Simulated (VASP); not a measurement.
Input of a VASP 6.6.1 run:

The input INCAR:

```
PREC = Accurate
ENCUT = 600
EDIFF = 1E-7
ISMEAR = 0
SIGMA = 0.1
LREAL = False
LASPH = True
NELM = 120
ALGO = Normal
ISIF = 3
LWAVE = False
LCHARG = False
GGA = PE
IBRION = 2
NSW = 90
EDIFFG = -0.04
GGA_COMPAT = False
NELMIN = 4
```

File KPOINTS:

```
Automatic mesh
0
Gamma
  6 6 6
```

The input POSCAR:

```
C5N
1.0
    0.0000000000      2.9226914364      2.9226914364
    2.9226914364      0.0000000000      2.9226914364
    2.9226914364      2.9226914364      0.0000000000
C N
5 1
Direct
    0.7500000000      0.7500000000      0.7500000000
    0.4042598860      0.4042598860      0.7872203419
    0.4042598860      0.7872203419      0.4042598860
    0.4042598860      0.4042598860      0.4042598860
    0.7872203419      0.4042598860      0.4042598860
    0.0000000000      0.0000000000      0.0000000000
```

Potentials or basis: VASP PAW PBE potentials, release 64 (C, N).

The run is started by

```sh
$ cat potpaw_PBE.64/C/POTCAR potpaw_PBE.64/N/POTCAR > POTCAR
$ mpirun -np 1 vasp_std > vasp.out
```

Q: What does it give for the relaxed cell?

A: a = 4.122 Å, b = 4.122 Å, c = 4.122 Å, α = 60.00°, β = 60.00°, γ = 60.00°.

Q: Predict the relaxed volume.

A: 8.25 Å³/atom.

Q: What does it give for the band gap on the k mesh?

A: Zero (an odd number of electrons rules out a gap without spin polarisation).

Final structure:
```
CELL_PARAMETERS angstrom
0.00000 2.91438 2.91438
2.91438 0.00000 2.91438
2.91438 2.91438 0.00000
ATOMIC_POSITIONS crystal
C 0.75000 0.75000 0.75000
C 0.40342 0.40342 0.78975
C 0.40342 0.78975 0.40342
C 0.40342 0.40342 0.40342
C 0.78975 0.40342 0.40342
N 0.00000 0.00000 0.00000
```

Caveat: an odd number of electrons without spin polarisation forces a metal; a magnetic or distorted state may lie lower.

Cost: the PBE cell relaxation behind this (6 atoms in its input) took 63 s of wall time on one MPI rank of Intel Xeon 8481C. The host was shared, so the time is rough.
